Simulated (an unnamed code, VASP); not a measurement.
**BAs: VASP beside the unnamed code**

```
B As
1.0
     0.05844    2.37856    2.37856
     2.37856    0.05844    2.37856
     2.37856    2.37856    0.05844
B As
1 1
Cartesian
  0.0054 0.0054 0.0054
  1.1984 1.1984 1.1984
```

Change from the starting cell: epitaxial_111 strain -3.0%.

Alike in both runs: task single point; functional PBE; k mesh 10 × 10 × 10; occupations fermi-dirac, width 0.02 eV; no spin polarisation.

|  | VASP | unnamed code |
| --- | --- | --- |
| version | VASP 6.6.1 | unnamed code |
| potentials or method | VASP PAW PBE potentials, release 64 (B, As_d) | plane waves, PAW |
| plane-wave cutoff (eV) | 560 | 420 |
| valence electrons in the cell | 18 | 18 |

VASP gave:

| Property | Result |
| --- | --- |
| gap on the k mesh at the Fermi level (eV) | 0.96 |
| pressure (GPa) | 10.5 |
| traceless stress, the component that is largest in VASP (GPa) | -4.18 |
| rms of the force components (eV/Å) | 0.017 |

Q: What did the unnamed code give for the same quantities?

A: gap on the k mesh at the Fermi level (eV): 0.96; pressure (GPa): 10.8; traceless stress, the component that is largest in VASP (GPa): -4.18; rms of the force components (eV/Å): 0.020.

Atom by atom the forces differ by 0.003 eV/Å (rms over components).

Run times:

|  | VASP | unnamed code |
| --- | --- | --- |
| wall time | not given | 2.1 s |
| run on | 1 core | 2 threads |
| processor | Intel Xeon 6975P-C (Granite Rapids) | AMD EPYC 7R13 (Zen 3) |
| launch command | `mpirun -np 1 vasp_std > vasp.out` | `dft run input.yaml --threads 2 --pin off --max-ram 29491MiB --backend cpu --events-out ev --progress --plain --runs-dir out` |

Each time is that of a single run on a host shared with other jobs, which can slow it. A time includes anything else that the run computed. The unnamed code was a development build. These times show the scale of the cost.
